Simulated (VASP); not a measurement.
## Ge: single point with PBEsol

**Experimental background.**

From “Temperature-dependent photoluminescence in Ge: experiment and theory”, 2020, arxiv:2003.00143, for a bulk crystal of Ge at 0 K: band gap 0.744 eV (indirect).

The system is Ge.

```xyz
2
Lattice="4.0135 0.0000 0.0000 2.0068 3.4758 0.0000 2.0068 1.1586 3.2770" Properties=species:S:1:pos:R:3 pbc="T T T"
Ge    0.0000    0.0000    0.0000
Ge    2.0068    1.1586    0.8193
```

```json
{
 "Program": "VASP 6.6.1",
 "Task": "single point",
 "Functional": "PBEsol",
 "Potentials or basis": "VASP PAW PBE potentials, release 64 (Ge_d)",
 "Cutoff": "500 eV",
 "k mesh": "8 × 8 × 8",
 "Occupations": "gaussian, width 0.05 eV",
 "Spin": "no spin polarisation",
 "Dipole correction": "no",
 "Further INCAR settings": "ALGO = Normal; EDIFF = 1e-06; NBANDS = 21"
}
```

- Pressure: -0.5 GPa
- Band gap on the k mesh: zero (filled and empty bands touch)

Levels at points of the mesh, in eV from the Fermi level:
| k point | band 10 | band 11 | band 12 | band 13 | band 14 | band 15 | band 16 | band 17 | band 18 | band 19 |
| --- | --- | --- | --- | --- | --- | --- | --- | --- | --- | --- |
| (0.00, 0.00, 0.00) | -24.51 | -12.74 | -0.11 | -0.01 | -0.01 | -0.01 | 2.51 | 2.51 | 2.51 | 6.18 |
| (0.50, 0.00, 0.00) | -24.48 | -10.66 | -7.60 | -1.41 | -1.41 | 0.08 | 3.69 | 3.69 | 6.94 | 10.35 |
| (0.50, 0.50, 0.00) | -24.47 | -8.88 | -8.88 | -3.07 | -3.07 | 0.66 | 0.66 | 9.40 | 9.40 | 11.40 |

Wall time 18 s on 1 thread of Intel Xeon 8481C, with other jobs on the host, peak memory 0.17 GiB.

Against the measured gap of Ge, 0.744 eV (indirect; 0 K; “Temperature-dependent photoluminescence in Ge: experiment and theory”, 2020, arxiv:2003.00143), the calculated 0.00 eV is off by -0.74 eV. 3 values of this kind are on record (0.666 to 0.807 eV); this one was drawn at random among those near their median. Spin-orbit coupling on Ge is left out. The value is that of PBEsol on a finite k mesh, which can miss the band edges, without temperature or zero-point motion. Semilocal functionals fall short of measured gaps as a rule.

Caveat: semilocal functionals underestimate gaps, and a narrow one can read as zero; the PAW data sets were made with another functional, which shifts forces and pressure a little.
